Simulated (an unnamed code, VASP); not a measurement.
BeTe in VASP and in the unnamed code

```xyz
12
Lattice="-4.1597 4.7941 3.6006 4.1597 -4.7941 3.6006 4.1597 4.7941 -3.6006" Properties=species:S:1:pos:R:3 pbc="T T T"
Be    3.3809    3.3559    0.0000
Be    3.3809   -3.3559    3.6006
Be    0.7788    8.1500    0.0000
Be    0.7788    1.4382    3.6006
Be    0.0000    4.7941    1.8003
Be    4.1597    0.0000    1.8003
Te    0.9196    3.3005    0.0000
Te    5.0793    1.4936    0.0000
Te    0.0000    0.0000    1.8003
Te    0.0000    0.0000    5.4009
Te   -0.9196    3.3005    3.6006
Te    3.2401    1.4936    3.6006
```

Alike in both runs: task relaxation of cell and atoms; functional PBE; k mesh 6 × 6 × 6; occupations gaussian, width 0.02 eV; no spin polarisation.

|  | VASP | unnamed code |
| --- | --- | --- |
| version | VASP 6.6.1 | unnamed code |
| potentials or method | VASP PAW PBE potentials, release 64 (Be, Te) | scalar-relativistic, plane waves, PAW |
| plane-wave cutoff (eV) | 600 | 420 |
| valence electrons in the cell | 48 | 108 |

VASP gave:

* gap on the k mesh at the Fermi level, each at its own relaxed structure (eV): 1.44
* relaxed volume (Å³/atom): 24.03
* relaxed length of the cell vector where the two differ most in proportion (Å): 7.306

Question: Estimate the unnamed code's values.

Answer: gap on the k mesh at the Fermi level, each at its own relaxed structure (eV): 1.45; relaxed volume (Å³/atom): 23.98; relaxed length of the cell vector where the two differ most in proportion (Å): 7.301.

VASP's potentials hold 48 valence electrons a cell and the unnamed code's 108, so a difference there can come from the potentials and not from the codes.

Neither program's run includes spin-orbit coupling.

Time and hardware:

- unnamed code: 192 s of wall time on 1 thread of an Arm Neoverse V2, started by `dft run input.yaml --threads 1 --pin off --max-ram 2560MiB --backend cpu --events-out ev --progress --plain --runs-dir out`.

Each time is that of a single run on a host shared with other jobs, which can slow it. The unnamed code's time covers its whole relaxation, of 4 steps. The unnamed code was a development build.
